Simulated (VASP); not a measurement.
# TiB2 (P1) in VASP: single point with r2SCAN

Aim: the single point of TiB2 with r2SCAN.

All numbers are computed with VASP 6.6.1; they aren't measurements. Logs are shortened: lines on timing, memory, paths and dates and some standing lists are left out, and cuts for length are marked.

### 1 The cell of the first run

The typed cell holds 3 atoms: a = 2.760 Å, b = 2.749 Å, c = 3.835 Å, α = 70.62°, β = 68.29°, γ = 87.71°.

### 2 Single point, r2SCAN

Input file POSCAR:

```
TiB2
1.0
    0.0549000000      2.7594740000      0.0060230000
    2.7476050000      0.0549000000      0.0638470000
    1.3224820000      1.3997570000     -3.3161910000
B Ti
2 1
Direct
    0.2825040000      0.3912620000      0.3045500000
    0.6803550000      0.6773650000      0.6621790000
    0.9865900000      0.0445460000      0.0357340000
```

Input file INCAR.step1:

```
SYSTEM = TiB2
PREC = Accurate
ENCUT = 550
ISMEAR = 1
SIGMA = 0.0414
LREAL = .False.
LASPH = .True.
NELM = 120
NBANDS = 16
GGA = PE
ALGO = Normal
EDIFF = 1E-5
LWAVE = .True.
LCHARG = .False.
GGA_COMPAT = .False.
```

Input file INCAR.step2:

```
SYSTEM = TiB2
PREC = Accurate
ENCUT = 550
EDIFF = 1E-6
ISMEAR = 1
SIGMA = 0.0414
LREAL = .False.
LASPH = .True.
NELM = 120
ALGO = Normal
ISIF = 2
LWAVE = .False.
LCHARG = .False.
METAGGA = R2SCAN
LMIXTAU = .True.
NBANDS = 16
ISTART = 1
GGA_COMPAT = .False.
```

Input file KPOINTS:

```
Automatic mesh
0
Gamma
  7 7 5
  0.5 0 0.5
```

Potentials or basis: VASP PAW PBE potentials, release 64 (B, Ti_sv).

On the command line:

```sh
cat potpaw_PBE.64/B/POTCAR potpaw_PBE.64/Ti_sv/POTCAR > POTCAR
cp INCAR.step1 INCAR
mpirun -np 1 vasp_std > vasp.out
cp INCAR.step2 INCAR
mpirun -np 1 vasp_std > vasp.out
```

OUTCAR:

```text
SYSTEM = TiB2
   PREC = Accurate
   ENCUT = 550
   EDIFF = 1E-6
   ISMEAR = 1
   LREAL = .False.
   LASPH = .True.
   NELM = 120
   ISIF = 2
   METAGGA = R2SCAN
   ISTART = 1

 ion  position               nearest neighbor table
   1  0.283  0.391  0.305-   3 1.99   2 2.05   3 2.06   2 2.16   3 2.18   3 2.37   3 2.46
   2  0.680  0.677  0.662-   1 2.05   3 2.11   1 2.16   3 2.22   3 2.31   3 2.35   3 2.39
   3  0.987  0.045  0.036-   1 1.99   1 2.06   2 2.11   1 2.18   2 2.22   2 2.31   2 2.35   1 2.37
                             2 2.39   1 2.46

  LATTYP: Found a triclinic cell.
 ALAT       =     2.7488949935
 B/A-ratio  =     2.0557474529
 C/A-ratio  =     3.0808866899
 COS(alpha) =     0.0004925870
 COS(beta)  =     0.6121544435
 COS(gamma) =     0.7671378164

  Lattice vectors:

 A1 = (  -2.7476050000,  -0.0549000000,  -0.0638470000)
 A2 = (  -4.2276280000,  -1.4695170000,  -3.4499080000)
 A3 = (  -5.3376690000,  -0.0949400000,   6.5745580000)

Analysis of symmetry for initial positions (statically):
=====================================================================
 Subroutine PRICEL returns:
 Original cell was already a primitive cell.

 Routine SETGRP: Setting up the symmetry group for a
 triclinic supercell.

 Subroutine GETGRP returns: Found  1 space group operations
 (whereof  1 operations were pure point group operations)
 out of a pool of  2 trial point group operations.

The static configuration has the point symmetry C_1 .

Analysis of symmetry for dynamics (positions and initial velocities):
=====================================================================
 Subroutine PRICEL returns:
 Original cell was already a primitive cell.

 Routine SETGRP: Setting up the symmetry group for a
 triclinic supercell.

 Subroutine GETGRP returns: Found  1 space group operations
 (whereof  1 operations were pure point group operations)
 out of a pool of  2 trial point group operations.

The dynamic configuration has the point symmetry C_1 .

 Subroutine INISYM returns: Found  1 space group operations
 (whereof  1 operations are pure point group operations),
 and found     1 'primitive' translations

----------------------------------------------------------------------------------------

                                     Primitive cell

  volume of cell :      25.3840

  direct lattice vectors                    reciprocal lattice vectors
     0.054900000  2.759474000  0.006023000    -0.010692923  0.362276185  0.148651699
     2.747605000  0.054900000  0.063847000     0.360832523 -0.007485982  0.140738564
     1.322482000  1.399757000 -3.316191000     0.006927728  0.000513852 -0.298571143

  length of vectors
     2.760026638  2.748894994  3.834762189     0.391734221  0.387380296  0.298651946

  position of ions in fractional coordinates (direct lattice)
     0.282504000  0.391262000  0.304550000
     0.680355000  0.677365000  0.662179000
     0.986590000  0.044546000  0.035734000

  ion indices of the primitive-cell ions
   primitive index   ion index
                 1           1
                 2           2
                 3           3

----------------------------------------------------------------------------------------

 KPOINTS: Automatic mesh

Automatic generation of k-mesh.
 Grid dimensions read from file:
 generate k-points for:    7    7    5

 Generating k-lattice:

  Cartesian coordinates                     Fractional coordinates (reciprocal lattice)
    -0.001527560  0.051753741  0.021235957     0.142857143  0.000000000  0.000000000
     0.051547503 -0.001069426  0.020105509     0.000000000  0.142857143  0.000000000
     0.001385546  0.000102770 -0.059714229     0.000000000 -0.000000000  0.200000000

  Length of vectors
     0.055962032  0.055340042  0.059730389

  Shift w.r.t. Gamma in fractional coordinates (k-lattice)
     0.500000000  0.000000000  0.500000000

 Subroutine IBZKPT returns following result:
 ===========================================

 Found    123 irreducible k-points:

 Following reciprocal coordinates:
            Coordinates               Weight
  0.071429  0.000000  0.100000      2.000000
  0.214286 -0.000000  0.100000      2.000000
  0.357143  0.000000  0.100000      2.000000
  0.500000 -0.000000  0.100000      2.000000
 -0.357143 -0.000000  0.100000      2.000000
 -0.214286 -0.000000  0.100000      2.000000
[... 16 lines left out ...]
  0.214286  0.428571  0.100000      2.000000
  0.357143  0.428571  0.100000      2.000000
 [... further k-points ...]
   k-points           NKPTS =    123   k-points in BZ     NKDIM =    123   number of bands    NBANDS=     16
   number of dos      NEDOS =    301   number of ions     NIONS =      3
   total plane-waves  NPLWV =  17280
   dimension x,y,z NGX =    24 NGY =   24 NGZ =   30
   dimension x,y,z NGXF=    48 NGYF=   48 NGZF=   60
   ions per type =               2   1
   NGX,Y,Z   is equivalent  to a cutoff of  14.46, 14.51, 13.01 a.u.
   NGXF,Y,Z  is equivalent  to a cutoff of  28.91, 29.03, 26.01 a.u.
 SYSTEM =  TiB2
   PREC   = accura    normal or accurate (medium, high low for compatibility)
   ISTART =      1    job   : 0-new  1-cont  2-samecut
   ICHARG =      0    charge: 1-file 2-atom 10-const
   ISPIN  =      1    spin polarized calculation?
   LNONCOLLINEAR =      F non collinear calculations
   LSORBIT =      F    spin-orbit coupling
   LASPH  =      T    aspherical Exc in radial PAW
   ENCUT  =  550.0 eV  40.42 Ry    6.36 a.u.   5.28  5.26  7.33*2*pi/ulx,y,z
   NELM   =    120;   NELMIN=  2; NELMDL=  0     # of ELM steps
   EDIFF  = 0.1E-05   stopping-criterion for ELM
   LREAL  =      F    real-space projection
   EDIFFG = 0.1E-04   stopping-criterion for IOM
   NSW    =      0    number of steps for IOM
   IBRION =     -1    ionic relax: 0-MD 1-quasi-New 2-CG
   NFREE  =      0    steps in history (QN), initial steepest desc. (CG)
   ISIF   =      2    stress and relaxation
   ISYM   =      2    0-nonsym 1-usesym 2-fastsym
   POTIM  = 0.5000    time-step for ionic-motion
   TEBEG  =    0.0;   TEEND  =   0.0 temperature during run
   PSTRESS=    0.0 pullay stress
   NELECT =      18.0000    total number of electrons
   NUPDOWN=      -1.0000    fix difference up-down
   EMIN   =  10.00;   EMAX   =-10.00  energy-range for DOS
   EFERMI =   0.00;   METHOD = LEGACY
   ISMEAR =     1;   SIGMA  =   0.04  broadening in eV -4-tet -1-fermi 0-gaus
   EFERMI_NEDOS =   21; number of points for ismear=-14 and -15
   IALGO  =     38    algorithm
   IMIX   =      4    mixing-type and parameters
     AMIX     =   0.40;   BMIX     =  1.00
     AMIX_MAG =   1.60;   BMIX_MAG =  1.00
  volume/ion in A,a.u.               =       8.46        57.10
  Fermi-wavevector in a.u.,A,eV,Ry     =   1.459864  2.758742 28.996763  2.131202
  Thomas-Fermi vector in A             =   2.576381
   LORBIT       =      0    0 simple, 1 ext, 2 COOP (PROOUT), +10 PAW based schemes
   METAGGA = R2SCAN    functional components
   LHFCALC =     F    Hartree Fock is set to
   AEXX    =    0.0000 exact exchange contribution
   IVDW    =     0    specifies the selected vdW correction
   LEPSILON=     F    determine dielectric tensor
   LRPA    =     F    only Hartree local field effects (RPA)
 non-spin polarized calculation
 Methfessel and Paxton  Order N= 1 SIGMA  =   0.04
  energy-cutoff  :      550.00
  volume of cell :       25.38
 maximum number of plane-waves:       760
 NGX is ok and might be reduce to    24

 number of electron      18.0000000 magnetization

 Free energy of the ion-electron system (eV)
  ---------------------------------------------------
  ext. energy  EPLUGINS =         0.00000000
  ---------------------------------------------------
  free energy    TOTEN  =       -24.22075033 eV

  energy without entropy =      -24.22102822  energy(sigma->0) =      -24.22084296

 E-fermi :   9.7894     XC(G=0): -13.8865

 val. band max:        9.7824479165   @ k =   0.3571  -0.1429   0.1000
 cond. band min:       9.7897561137   @ k =  -0.2143   0.4286   0.5000
 fundamental gap:      0.0073081971
 Fermi energy:         9.7894020956

 k-point     1 :       0.0714    0.0000    0.1000
  band No.  band energies     occupation
      1     -48.0940      2.00000
      2     -23.5305      2.00000
      3     -23.1526      2.00000
      4     -23.0411      2.00000
      5      -3.5033      2.00000
      6       3.9046      2.00000
[... 8 lines left out ...]
     15      18.0175      0.00000
     16      18.4631      0.00000

 k-point     2 :       0.2143   -0.0000    0.1000
  band No.  band energies     occupation
      1     -48.0622      2.00000
      2     -23.5018      2.00000
      3     -23.4041      2.00000
      4     -23.0299      2.00000
      5      -2.7601      2.00000
      6       4.6521      2.00000
[... 8 lines left out ...]
     15      18.1604      0.00000
     16      18.6723      0.00000

 k-point     3 :       0.3571    0.0000    0.1000
  band No.  band energies     occupation
      1     -48.0215      2.00000
      2     -23.7243      2.00000
      3     -23.4801      2.00000
      4     -22.9994      2.00000
      5      -1.2426      2.00000
      6       3.5863      2.00000
[... 8 lines left out ...]
     15      18.1737      0.00000
     16      19.5271      0.00000

 k-point     4 :       0.5000   -0.0000    0.1000
  band No.  band energies     occupation
      1     -48.0026      2.00000
      2     -23.8643      2.00000
      3     -23.4820      2.00000
      4     -22.9859      2.00000
      5       0.5562      2.00000
      6       1.7594      2.00000
[... 8 lines left out ...]
     15      18.2866      0.00000
     16      19.1997      0.00000
[... 324 lines left out ...]
 k-point    22 :       0.0714    0.4286    0.1000
  band No.  band energies     occupation
      1     -47.9995      2.00000
      2     -23.8254      2.00000
      3     -23.4648      2.00000
      4     -23.0494      2.00000
      5      -0.0694      2.00000
      6       2.6374      2.00000
[... 8 lines left out ...]
     15      18.0851      0.00000
     16      19.4980      0.00000

 k-point    23 :       0.2143    0.4286    0.1000
  band No.  band energies     occupation
      1     -47.9694      2.00000
      2     -23.7751      2.00000
      3     -23.4368      2.00000
      4     -23.2923      2.00000
      5       0.5180      2.00000
      6       2.7907      2.00000
[... 8 lines left out ...]
     15      18.0376      0.00000
     16      19.3768      0.00000

 k-point    24 :       0.3571    0.4286    0.1000
  band No.  band energies     occupation
      1     -47.9313      2.00000
      2     -23.7144      2.00000
      3     -23.5875      2.00000
      4     -23.4000      2.00000
      5       1.2224      2.00000
      6       3.0334      2.00000
[... 8 lines left out ...]
     15      18.6898      0.00000
     16      19.4666      0.00000

 [... further k-points ...]

------------------------ aborting loop because EDIFF is reached ----------------------------------------

  FORCE on cell =-STRESS in cart. coord.  units (eV):
  Direction    XX          YY          ZZ          XY          YZ          ZX
  --------------------------------------------------------------------------------------
  -------------------------------------------------------------------------------------
  Total       10.0116660      9.8555505      2.1675160      0.9426548     -4.4682691      4.7385439
  in kB      631.9123430    622.0587042    136.8084082     59.4981081   -282.0264283    299.0855252
  external PRESSURE =     463.5931518 kB  Pullay stress =       0.0000000 kB

 VOLUME and BASIS-vectors are now :
 -----------------------------------------------------------------------------
  energy-cutoff  :      550.00
  volume of cell :       25.38
      direct lattice vectors                 reciprocal lattice vectors
     0.054900000  2.759474000  0.006023000    -0.010692923  0.362276185  0.148651699
     2.747605000  0.054900000  0.063847000     0.360832523 -0.007485982  0.140738564
     1.322482000  1.399757000 -3.316191000     0.006927728  0.000513852 -0.298571143

 POSITION                                       TOTAL-FORCE (eV/Angst)
 -----------------------------------------------------------------------------------
      1.49330      1.22734     -0.98326         1.734155      0.813182     -2.285730
      2.77420      2.84150     -2.14857        -0.850938      0.906608     -0.350319
      0.22382      2.77493     -0.10971        -0.883217     -1.719790      2.636049
 -----------------------------------------------------------------------------------
    total drift:                                0.000032     -0.000019      0.000289

  FREE ENERGIE OF THE ION-ELECTRON SYSTEM (eV)
  ---------------------------------------------------
  free  energy   TOTEN  =       -24.2207503320 eV

  energy  without entropy=      -24.2210282181  energy(sigma->0) =      -24.22084296
```

Run time: 3.2 min. Hardware: 1 thread of Intel Xeon 8481C, shared host; peak memory 0.19 GiB.

What came out:

```yaml
Free_energy: -24.2208 eV
Pressure: 46.4 GPa
Largest_force: 3.269 eV/Å
Band_gap_on_the_k_mesh: zero (bands 9 and 10 overlap by 2.02 eV)
```

Forces on the atoms (eV/Å):
```
B    1.734  0.813 -2.286
B   -0.851  0.907 -0.350
Ti  -0.883 -1.720  2.636
```

Stress tensor (GPa, compression positive):
```
 63.19   5.95  29.91
  5.95  62.21 -28.20
 29.91 -28.20  13.68
```

Caveat: the k points lie up to 0.38 Å⁻¹ apart, too coarse for converged energies and pressures of a metal; the PAW data sets were made with another functional, which shifts forces and pressure a little.
